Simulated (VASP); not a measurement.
# MgZn2O3 (P4mm) in VASP: single point with PBE

Aim: the single point of MgZn2O3 with PBE.

Everything below comes from runs of VASP 6.6.1. Logs are shortened: lines on timing, memory, paths and dates and some standing lists are left out, and cuts for length are marked.

## Step 1: The cell of the first run

The structure is tetragonal, space group P4mm (No. 99). Conventional cell: a = 4.462 Å, b = 4.462 Å, c = 4.455 Å, α = 90.00°, β = 90.00°, γ = 90.00°. Within 2.6 Å of Mg (site symmetry 4mm) lie 2 O at 1.94 to 2.51 Å and 4 Zn at 2.25 Å. Within 2.4 Å of Zn (site symmetry 2mm) lie 1 O at 1.80 Å and 2 Mg at 2.25 Å. Within 2.4 Å of O (site symmetry 2mm) lie 1 Zn at 1.80 Å and 2 O at 2.24 Å. Within 2.6 Å of O (site symmetry 4mm) lie 2 Mg at 1.94 to 2.51 Å and 4 O at 2.24 Å.

## Step 2: Single point, PBE

Contents of INCAR:

```
PREC     = Accurate       # precision mode
ENCUT    = 520            # plane-wave cutoff, eV
EDIFF    = 1E-6           # SCF threshold, eV
ISMEAR   = 0              # smearing method
SIGMA    = 0.1            # smearing width, eV
LREAL    = F              # projectors in reciprocal space
LASPH    = T              # aspherical terms in the spheres
NELM     = 100            # most SCF steps
ALGO     = Normal         # electronic algorithm
ISIF     = 2              # what is computed and relaxed
LWAVE    = F              # write WAVECAR
LCHARG   = T              # write CHGCAR
GGA      = PE             # functional
LELF     = T              # ELF
LVHAR    = T            
NBANDS   = 31             # bands
```

Contents of KPOINTS:

```
regular mesh
0
Gamma
  4 4 4
```

Contents of POSCAR:

```
MgZn2O3
1.0
    4.4619591400      0.0000000000      0.0000000000
    0.0000000000      4.4619591400      0.0000000000
    0.0000000000      0.0000000000      4.4546829800
Mg Zn O
1 2 3
Direct
    0.0000000000      0.0000000000      0.9656337200
    0.5000000000      0.0000000000      0.0310428800
    0.0000000000      0.5000000000      0.0310428800
    0.5000000000      0.0000000000      0.4361302200
    0.0000000000      0.5000000000      0.4361302200
    0.0000000000      0.0000000000      0.4014432100
```

Potentials or basis: VASP PAW PBE potentials, release 64 (Mg, Zn, O).

Started as:

```sh
> cat potpaw_PBE.64/Mg/POTCAR potpaw_PBE.64/Zn/POTCAR potpaw_PBE.64/O/POTCAR > POTCAR
> mpirun -np 1 vasp_std > vasp.out
```

OUTCAR:

```text
PREC = Accurate
   ENCUT = 520
   EDIFF = 1E-6
   ISMEAR = 0
   LREAL = F
   LASPH = T
   NELM = 100
   ISIF = 2
   GGA = PE

 ion  position               nearest neighbor table
   1  0.000  0.000  0.966-   6 1.94   3 2.25   2 2.25   3 2.25   2 2.25   6 2.51
   2  0.500  0.000  0.031-   4 1.80   1 2.25   1 2.25
   3  0.000  0.500  0.031-   5 1.80   1 2.25   1 2.25
   4  0.500  0.000  0.436-   2 1.80
   5  0.000  0.500  0.436-   3 1.80
   6  0.000  0.000  0.401-   1 1.94   1 2.51

  LATTYP: Found a simple tetragonal cell.
 ALAT       =     4.4619591400
 C/A-ratio  =     0.9983692903

  Lattice vectors:

 A1 = (   4.4619591400,   0.0000000000,   0.0000000000)
 A2 = (   0.0000000000,   4.4619591400,   0.0000000000)
 A3 = (   0.0000000000,   0.0000000000,   4.4546829800)

Analysis of symmetry for initial positions (statically):
=====================================================================
 Subroutine PRICEL returns:
 Original cell was already a primitive cell.

 Routine SETGRP: Setting up the symmetry group for a
 simple tetragonal supercell.

 Subroutine GETGRP returns: Found  8 space group operations
 (whereof  8 operations were pure point group operations)
 out of a pool of 16 trial point group operations.

The static configuration has the point symmetry C_4v.

Analysis of symmetry for dynamics (positions and initial velocities):
=====================================================================
 Subroutine PRICEL returns:
 Original cell was already a primitive cell.

 Routine SETGRP: Setting up the symmetry group for a
 simple tetragonal supercell.

 Subroutine GETGRP returns: Found  8 space group operations
 (whereof  8 operations were pure point group operations)
 out of a pool of 16 trial point group operations.

The dynamic configuration has the point symmetry C_4v.

 Subroutine INISYM returns: Found  8 space group operations
 (whereof  8 operations are pure point group operations),
 and found     1 'primitive' translations

----------------------------------------------------------------------------------------

                                     Primitive cell

  volume of cell :      88.6886

  direct lattice vectors                    reciprocal lattice vectors
     4.461959140  0.000000000  0.000000000     0.224116799  0.000000000  0.000000000
     0.000000000  4.461959140  0.000000000     0.000000000  0.224116799  0.000000000
     0.000000000  0.000000000  4.454682980     0.000000000  0.000000000  0.224482865

  length of vectors
     4.461959140  4.461959140  4.454682980     0.224116799  0.224116799  0.224482865

  position of ions in fractional coordinates (direct lattice)
     0.000000000  0.000000000  0.965633720
     0.500000000  0.000000000  0.031042880
     0.000000000  0.500000000  0.031042880
     0.500000000  0.000000000  0.436130220
     0.000000000  0.500000000  0.436130220
     0.000000000  0.000000000  0.401443210

  ion indices of the primitive-cell ions
   primitive index   ion index
                 1           1
                 2           2
                 3           3
                 4           4
                 5           5
                 6           6

----------------------------------------------------------------------------------------

 KPOINTS: regular mesh

Automatic generation of k-mesh.
 Grid dimensions read from file:
 generate k-points for:    4    4    4

 Generating k-lattice:

  Cartesian coordinates                     Fractional coordinates (reciprocal lattice)
     0.056029200  0.000000000  0.000000000     0.250000000  0.000000000  0.000000000
     0.000000000  0.056029200  0.000000000     0.000000000  0.250000000  0.000000000
     0.000000000  0.000000000  0.056120716     0.000000000  0.000000000  0.250000000

  Length of vectors
     0.056029200  0.056029200  0.056120716

  Shift w.r.t. Gamma in fractional coordinates (k-lattice)
     0.000000000  0.000000000  0.000000000

 Subroutine IBZKPT returns following result:
 ===========================================

 Found     18 irreducible k-points:

 Following reciprocal coordinates:
            Coordinates               Weight
  0.000000  0.000000  0.000000      1.000000
  0.250000  0.000000  0.000000      4.000000
  0.500000  0.000000  0.000000      2.000000
  0.250000  0.250000  0.000000      4.000000
  0.500000  0.250000  0.000000      4.000000
  0.500000  0.500000  0.000000      1.000000
[... 10 lines left out ...]
  0.500000  0.250000  0.500000      4.000000
  0.500000  0.500000  0.500000      1.000000
   k-points           NKPTS =     18   k-points in BZ     NKDIM =     18   number of bands    NBANDS=     31
   number of dos      NEDOS =    301   number of ions     NIONS =      6
   total plane-waves  NPLWV =  46656
   dimension x,y,z NGX =    36 NGY =   36 NGZ =   36
   dimension x,y,z NGXF=    72 NGYF=   72 NGZF=   72
   ions per type =               1   2   3
   NGX,Y,Z   is equivalent  to a cutoff of  13.41, 13.41, 13.43 a.u.
   NGXF,Y,Z  is equivalent  to a cutoff of  26.83, 26.83, 26.87 a.u.
 SYSTEM =  unknown system
   PREC   = accura    normal or accurate (medium, high low for compatibility)
   ISTART =      0    job   : 0-new  1-cont  2-samecut
   ICHARG =      2    charge: 1-file 2-atom 10-const
   ISPIN  =      1    spin polarized calculation?
   LNONCOLLINEAR =      F non collinear calculations
   LSORBIT =      F    spin-orbit coupling
   LASPH  =      T    aspherical Exc in radial PAW
   ENCUT  =  520.0 eV  38.22 Ry    6.18 a.u.   8.30  8.30  8.28*2*pi/ulx,y,z
   NELM   =    100;   NELMIN=  2; NELMDL= -5     # of ELM steps
   EDIFF  = 0.1E-05   stopping-criterion for ELM
   LREAL  =      F    real-space projection
   EDIFFG = 0.1E-04   stopping-criterion for IOM
   NSW    =      0    number of steps for IOM
   IBRION =     -1    ionic relax: 0-MD 1-quasi-New 2-CG
   NFREE  =      0    steps in history (QN), initial steepest desc. (CG)
   ISIF   =      2    stress and relaxation
   ISYM   =      2    0-nonsym 1-usesym 2-fastsym
   POTIM  = 0.5000    time-step for ionic-motion
   TEBEG  =    0.0;   TEEND  =   0.0 temperature during run
   PSTRESS=    0.0 pullay stress
   NELECT =      44.0000    total number of electrons
   NUPDOWN=      -1.0000    fix difference up-down
   EMIN   =  10.00;   EMAX   =-10.00  energy-range for DOS
   EFERMI =   0.00;   METHOD = LEGACY
   ISMEAR =     0;   SIGMA  =   0.10  broadening in eV -4-tet -1-fermi 0-gaus
   EFERMI_NEDOS =   21; number of points for ismear=-14 and -15
   IALGO  =     38    algorithm
   IMIX   =      4    mixing-type and parameters
     AMIX     =   0.40;   BMIX     =  1.00
     AMIX_MAG =   1.60;   BMIX_MAG =  1.00
  volume/ion in A,a.u.               =      14.78        99.75
  Fermi-wavevector in a.u.,A,eV,Ry     =   1.295994  2.449074 22.852359  1.679601
  Thomas-Fermi vector in A             =   2.427479
   LORBIT       =      0    0 simple, 1 ext, 2 COOP (PROOUT), +10 PAW based schemes
   GGA     = PE    functional components
   LHFCALC =     F    Hartree Fock is set to
   AEXX    =    0.0000 exact exchange contribution
   IVDW    =     0    specifies the selected vdW correction
   LEPSILON=     F    determine dielectric tensor
   LRPA    =     F    only Hartree local field effects (RPA)
 non-spin polarized calculation
 Gauss-broadening in eV      SIGMA  =   0.10
  energy-cutoff  :      520.00
  volume of cell :       88.69
 maximum number of plane-waves:      2409
 NGX is ok and might be reduce to    36
   NGX = 17   NGY = 17   NGZ = 17

 number of electron      44.0000010 magnetization

 Free energy of the ion-electron system (eV)
  ---------------------------------------------------
  ext. energy  EPLUGINS =         0.00000000
  ---------------------------------------------------
  free energy    TOTEN  =       -14.35944907 eV

  energy without entropy =      -14.31230452  energy(sigma->0) =      -14.33587679

 E-fermi :   0.9664     XC(G=0):  -9.5845

 val. band max:        0.9351139025   @ k =   0.5000   0.5000   0.0000
 cond. band min:       0.9703613553   @ k =   0.2500   0.0000   0.5000
 fundamental gap:      0.0352474528
 Fermi energy:         0.9663522329

 k-point     1 :       0.0000    0.0000    0.0000
  band No.  band energies     occupation
      1     -17.7790      2.00000
      2     -16.1371      2.00000
      3     -15.2084      2.00000
      4      -7.2304      2.00000
      5      -6.8997      2.00000
      6      -6.6752      2.00000
[... 23 lines left out ...]
     30       9.7788      0.00000
     31      10.2179      0.00000

 k-point     2 :       0.2500    0.0000    0.0000
  band No.  band energies     occupation
      1     -17.6249      2.00000
      2     -16.2209      2.00000
      3     -15.3866      2.00000
      4      -7.1241      2.00000
      5      -6.8353      2.00000
      6      -6.7346      2.00000
[... 23 lines left out ...]
     30       9.3432      0.00000
     31      10.6283      0.00000

 k-point     3 :       0.5000    0.0000    0.0000
  band No.  band energies     occupation
      1     -17.4168      2.00000
      2     -16.3802      2.00000
      3     -15.5374      2.00000
      4      -6.9431      2.00000
      5      -6.8526      2.00000
      6      -6.6904      2.00000
[... 23 lines left out ...]
     30       9.3901      0.00000
     31      11.3427      0.00000

 k-point     4 :       0.2500    0.2500    0.0000
  band No.  band energies     occupation
      1     -17.4537      2.00000
      2     -16.2569      2.00000
      3     -15.6277      2.00000
      4      -7.0799      2.00000
      5      -6.8031      2.00000
      6      -6.7650      2.00000
[... 23 lines left out ...]
     30      10.4790      0.00000
     31      10.6146      0.00000

 k-point     5 :       0.5000    0.2500    0.0000
  band No.  band energies     occupation
      1     -17.2060      2.00000
      2     -16.3757      2.00000
      3     -15.8578      2.00000
      4      -6.9717      2.00000
      5      -6.9238      2.00000
      6      -6.6712      2.00000
[... 23 lines left out ...]
     30      10.1390      0.00000
     31      10.9036      0.00000
[... 338 lines left out ...]
     30       8.0621      0.00000
     31      12.4637      0.00000

 k-point    16 :       0.2500    0.2500    0.5000
  band No.  band energies     occupation
      1     -17.3905      2.00000
      2     -16.1821      2.00000
      3     -15.5742      2.00000
      4      -7.1246      2.00000
      5      -6.8535      2.00000
      6      -6.7710      2.00000
[... 23 lines left out ...]
     30       9.9322      0.00000
     31      10.4578      0.00000

 k-point    17 :       0.5000    0.2500    0.5000
  band No.  band energies     occupation
      1     -17.1504      2.00000
      2     -16.2981      2.00000
      3     -15.8003      2.00000
      4      -6.9974      2.00000
      5      -6.9395      2.00000
      6      -6.6872      2.00000
[... 23 lines left out ...]
     30      10.0832      0.00000
     31      10.7563      0.00000

 k-point    18 :       0.5000    0.5000    0.5000
  band No.  band energies     occupation
      1     -16.7616      2.00000
      2     -16.2941      2.00000
      3     -16.2941      2.00000
      4      -6.9804      2.00000
      5      -6.9804      2.00000
      6      -6.6814      2.00000
[... 23 lines left out ...]
     30       9.1025      0.00000
     31      10.1783      0.00000

------------------------ aborting loop because EDIFF is reached ----------------------------------------

  FORCE on cell =-STRESS in cart. coord.  units (eV):
  Direction    XX          YY          ZZ          XY          YZ          ZX
  --------------------------------------------------------------------------------------
  -------------------------------------------------------------------------------------
  Total       11.8438887     11.8438887     -3.6939736      0.0000000      0.0000000      0.0000000
  in kB      213.9621330    213.9621330    -66.7323451      0.0000000      0.0000000      0.0000000
  external PRESSURE =     120.3973070 kB  Pullay stress =       0.0000000 kB

 VOLUME and BASIS-vectors are now :
 -----------------------------------------------------------------------------
  energy-cutoff  :      520.00
  volume of cell :       88.69
      direct lattice vectors                 reciprocal lattice vectors
     4.461959140  0.000000000  0.000000000     0.224116799  0.000000000  0.000000000
     0.000000000  4.461959140  0.000000000     0.000000000  0.224116799  0.000000000
     0.000000000  0.000000000  4.454682980     0.000000000  0.000000000  0.224482865

 POSITION                                       TOTAL-FORCE (eV/Angst)
 -----------------------------------------------------------------------------------
      0.00000      0.00000      4.30159         0.000000     -0.000000     -3.084857
      2.23098      0.00000      0.13829         0.000000     -0.000000     -0.230934
      0.00000      2.23098      0.13829        -0.000000      0.000000     -0.230934
      2.23098      0.00000      1.94282         0.000000     -0.000000      1.161130
      0.00000      2.23098      1.94282         0.000000     -0.000000      1.161130
      0.00000      0.00000      1.78830         0.000000     -0.000000      1.224465
 -----------------------------------------------------------------------------------
    total drift:                                0.000000      0.000000      0.002328

  FREE ENERGIE OF THE ION-ELECTRON SYSTEM (eV)
  ---------------------------------------------------
  free  energy   TOTEN  =       -14.3594490724 eV

  energy  without entropy=      -14.3123045167  energy(sigma->0) =      -14.33587679
```

Run time: 83 s. Hardware: 1 thread of Intel Xeon 8259CL, shared host; peak memory 0.23 GiB.

Results:

```
Free energy            : -14.3594 eV
Pressure               : 12.0 GPa
Largest force          : 3.085 eV/Å
Band gap on the k mesh : zero (band 22 reaches 1.83 eV, above the bottom of band 23 at -0.16 eV)
```

Forces in eV/Å, atoms in the order of the input:
```
Mg   0.000  0.000 -3.085
Zn   0.000  0.000 -0.231
Zn   0.000  0.000 -0.231
O    0.000  0.000  1.161
O    0.000  0.000  1.161
O    0.000  0.000  1.224
```

Caveat: forces of over 1 eV/Å act on the atoms, so gaps and moduli don't describe the material at rest.
